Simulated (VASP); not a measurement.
Runs of VASP 6.6.1 on BN. The structure is that of space group Fmm2 (No. 42), or close to it. The cells are those of the table. 

```tsv
task	level	cell	k mesh	cutoff (eV)	smearing	grid for exact exchange (PRECFOCK)	share of exact exchange	screening parameter	gap on the mesh (eV)	pressure (GPa)
single point	HSE06	a = 3.982, b = 2.505, c = 3.567 Å, angles 79.9, 38.3, 61.9°, 2 atoms	8 × 8 × 8	520	gaussian 0.02 eV	Normal	0.25	0.2079 1/Å	(a)	-2.1
electric field gradients	PBE+D3(BJ)	a = 3.979, b = 2.505, c = 3.564 Å, angles 79.9, 38.3, 61.8°, 2 atoms	12 × 12 × 12	520	gaussian 0.01 eV	-	-	-	3.65	0.1
single point	PBE+D3(BJ)	a = 3.979, b = 2.505, c = 3.564 Å, angles 79.9, 38.3, 61.8°, 2 atoms	12 × 12 × 12	600	tetrahedron	-	-	-	3.65	-0.1
single point	PBE+D3(BJ)	a = 3.979, b = 2.505, c = 3.564 Å, angles 79.9, 38.3, 61.8°, 2 atoms	12 × 12 × 12	600	gaussian 0.01 eV	-	-	-	3.65	-0.1
single point	PBE+D3(BJ)	a = 3.982, b = 2.505, c = 3.567 Å, angles 79.9, 38.3, 61.9°, 2 atoms	12 × 12 × 12	600	gaussian 0.05 eV	-	-	-	3.65	-0.1
```

Alike in all rows: potentials or basis VASP PAW PBE potentials, release 64 (B, N); no spin polarisation.

Estimate the missing entries.

(a) 4.76.

Caveats: the stress differs along the axes, from -4 to 2 GPa (at least some runs); the PAW data sets were made with another functional, which shifts forces and pressure a little (at least some runs).

A k mesh can miss the band edges.

Time and hardware: 5 timed runs behind this (inputs of 2 atoms) needed 59 s to 1.7 h of wall time each (median 70 s), on one MPI rank of AMD EPYC 7R13 (Zen 3) or Intel Xeon Platinum 8175M (Skylake/Cascade Lake). For example: PBE+D3(BJ) single point (3 runs), 59 to 98 s each; HSE06 single point, 1.7 h. Launch command: `mpirun -np 1 vasp_std > vasp.out`. Each time covers all that its run computed. The hosts were shared with other jobs, which can slow a run.
